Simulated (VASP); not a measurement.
Set up this calculation in VASP 6.6.1, as the native input.

```
Task                   : single point
Functional             : PBE
Potentials or basis    : VASP PAW PBE potentials, release 64 (W_sv, C)
Cutoff                 : 520 eV
k mesh                 : 18 × 18 × 16
Occupations            : gaussian, width 0.15 eV
Spin                   : no spin polarisation
Dipole correction      : no
Further INCAR settings : ALGO = Normal; EDIFF = 1e-06; NBANDS = 16
```

The structure of WC lies in POSCAR:

```
WC
1.0
    2.9005014360      0.0000000000      0.0543844019
   -1.4502507180      2.5119079273     -0.0271922010
    0.0530437500      0.0000000000      2.8290000000
W C
1 1
Direct
    0.0000000000      0.0000000000      0.0000000000
    0.6666666667      0.3333333333      0.5000000000
```

This cell differs from its parent crystal: strain +0.0375 x Voigt [0, 0, 0, 0, 1, 0].

One way to write it, as run:

INCAR

```
SYSTEM = WC
  PREC = Accurate
  ENCUT = 520
  EDIFF = 1E-6
  ISMEAR = 0
  SIGMA = 0.15
  LREAL = .FALSE.
  LASPH = .TRUE.
  NELM = 80
  ALGO = Normal
  ISIF = 2
  LWAVE = .FALSE.
  LCHARG = .FALSE.
  GGA = PE
  NBANDS = 16
```

KPOINTS

```
regular mesh
0
G
  18 18 16
  0 0 0
```

Potentials or basis: VASP PAW PBE potentials, release 64 (W_sv, C).

The run is started by

```console
$ cat potpaw_PBE.64/W_sv/POTCAR potpaw_PBE.64/C/POTCAR > POTCAR
$ mpirun -np 1 vasp_std > vasp.out
```

Results of the run:

The pressure is 10.2 GPa. The largest force is 0.044 eV/Å. The band gap on the k mesh is zero (bands 9 and 10 overlap by 1.20 eV).

Caveat: the cell differs from its parent crystal (strain +0.0375 x Voigt [0, 0, 0, 0, 1, 0]); the cell stands under pressure; spin-orbit coupling is left out, which moves the levels of the heavy elements.

It took 9.7 min on 1 thread of Intel Xeon 8259CL, on a shared host, peak memory 0.52 GiB.
